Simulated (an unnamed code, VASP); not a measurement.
## Two plane-wave programs on CdO

The input INCAR:

```
SYSTEM = CdO
  PREC = Accurate
  ENCUT = 700
  EDIFF = 1E-6
  ISMEAR = -1
  SIGMA = 0.05
  LREAL = .FALSE.
  LASPH = .TRUE.
  NELM = 120
  ALGO = Normal
  ISIF = 2
  LWAVE = .FALSE.
  LCHARG = .FALSE.
  GGA = PE
  IVDW = 12
  NBANDS = 20
  GGA_COMPAT = .FALSE.
```

Contents of KPOINTS:

```
Automatic mesh
0
G
  10 10 10
  0 0 0
```

The input POSCAR:

```
CdO
1.0
    0.0000000000      2.3650600561      2.3650600561
    2.3650600561      0.0000000000      2.3650600561
    2.3650600561      2.3650600561      0.0000000000
Cd O
1 1
Direct
    0.0000000000      0.0000000000      0.0000000000
    0.5000000000      0.5000000000      0.5000000000
```

The input input.yaml:

```yaml
crystal:
  lattice:
    - [0.0, 2.3650600561, 2.3650600561]
    - [2.3650600561, 0.0, 2.3650600561]
    - [2.3650600561, 2.3650600561, 0.0]
  atoms:
    - { symbol: Cd, position: [0.0, 0.0, 0.0] }
    - { symbol: O, position: [0.5, 0.5, 0.5] }
hamiltonian:
  xc: pbe
  pseudopotentials: { kind: paw }
  dispersion: d3bj
kpoints:
  mp_grid: { grid: [10, 10, 10] }
scf:
  occupations: { method: fermi_dirac, width: 0.05 }
output:
  forces: true
  stress: true
  eigenvalues: true
  write_density: true
  write_potential: true
  elf: true
  volumetric_format: npy
```

Alike in both runs: task single point; functional PBE; dispersion D3(BJ); k mesh 10 × 10 × 10; occupations fermi-dirac, width 0.05 eV; no spin polarisation.

```csv
,VASP,unnamed code
version,VASP 6.6.1,unnamed code
potentials or method,"VASP PAW PBE potentials, release 64 (Cd_sv_GW, O)",unnamed-code PAW
plane-wave cutoff (eV),700,420
valence electrons in the cell,26,26
```

VASP gave:

* gap on the k mesh at the Fermi level (eV): none
* pressure (GPa): -0.5

**Question.** What did the unnamed code give for the same quantities?

**Answer.** gap on the k mesh at the Fermi level (eV): none; pressure (GPa): -0.3.

A gap of «none» marks a metal or a gap that the smearing closes.

Run times:

- unnamed code: 0.84 s of wall time on 2 threads of an Arm Neoverse V2, started by `dft run input.yaml --threads 2 --pin off --max-ram 5120MiB --backend cpu --events-out ev --progress --plain --runs-dir out`.

Each time is that of a single run on a host shared with other jobs, which can slow it. A run may also have computed things that aren't shown. The unnamed code was a development build.
